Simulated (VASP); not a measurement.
Sc2GaN3:

```
Sc Ga N
1.0
     3.66312    0.00000    0.00000
    -1.83156    3.17236    0.00000
     0.00000    0.00000    7.23109
Sc Ga N
2 1 3
Cartesian
  0.0000 2.1149 5.4378
  0.0000 2.1149 1.7933
  1.8316 1.0575 3.6155
  1.8316 1.0575 0.0000
  0.0000 0.0000 3.6155
  0.0000 0.0000 0.0000
```

The cell was generated, and may not be a known phase.

```yaml
Program: VASP 6.6.1
Task: relaxation of cell and atoms
Functional: PBE
Potentials_or_basis: VASP PAW PBE potentials, release 64 (Sc_sv, Ga_d, N)
Cutoff: 600 eV
k_mesh: 4 × 4 × 2
Occupations: gaussian, width 0.15 eV
Spin: no spin polarisation
```

At the start: pressure -13.7 GPa; volume 14.01 Å³/atom.

**Question.** How do energy, volume and symmetry change on relaxing?

**Answer.** Over 10 steps the energy falls by 397.2 meV/atom and the volume is 12.42 Å³/atom (-11.3 %); space group P-6m2 (No. 187, to 0.1 Å) before and after.

Step by step:
| step | energy change (eV) | largest force (eV/Å) | pressure (GPa) | volume (Å³) |
| --- | --- | --- | --- | --- |
| 1 | 0.0000 | 3.2537 | -13.65 | 84.03 |
| 2 | -1.5980 | 2.9195 | 3.27 | 70.33 |
| 3 | -1.6677 | 2.2768 | 11.81 | 66.81 |
| 4 | -2.1997 | 0.4359 | 9.14 | 68.69 |
| 5 | -2.2026 | 0.1641 | 9.21 | 68.55 |
| 6 | -2.3086 | 0.5024 | -4.03 | 75.50 |
| 7 | -2.3373 | 0.2965 | -0.24 | 73.19 |
| 8 | -2.3591 | 0.2919 | 0.00 | 73.41 |
| 9 | -2.3746 | 0.2812 | 0.56 | 73.79 |
| 10 | -2.3833 | 0.0258 | -0.19 | 74.54 |

Final structure:
```xyz
6
Lattice="3.4988 0.0000 0.0000 -1.7494 3.0300 0.0000 0.0000 0.0000 7.0315" Properties=species:S:1:pos:R:3 pbc="T T T"
Sc    0.0000    2.0200    5.7439
Sc    0.0000    2.0200    1.2876
Ga    1.7494    1.0100    3.5157
N     1.7494    1.0100    7.0315
N     0.0000    0.0000    3.5157
N     0.0000    0.0000    7.0315
```

Caveat: the k points lie up to 0.52 Å⁻¹ apart in the final cell, too coarse for converged energies and pressures of a metal.

The PBE cell relaxation behind this (6 atoms in its input) needed 6.1 min on one MPI rank of Intel Xeon 8481C. The command was `mpirun -np 1 vasp_std > vasp.out`. The host was shared with other jobs.
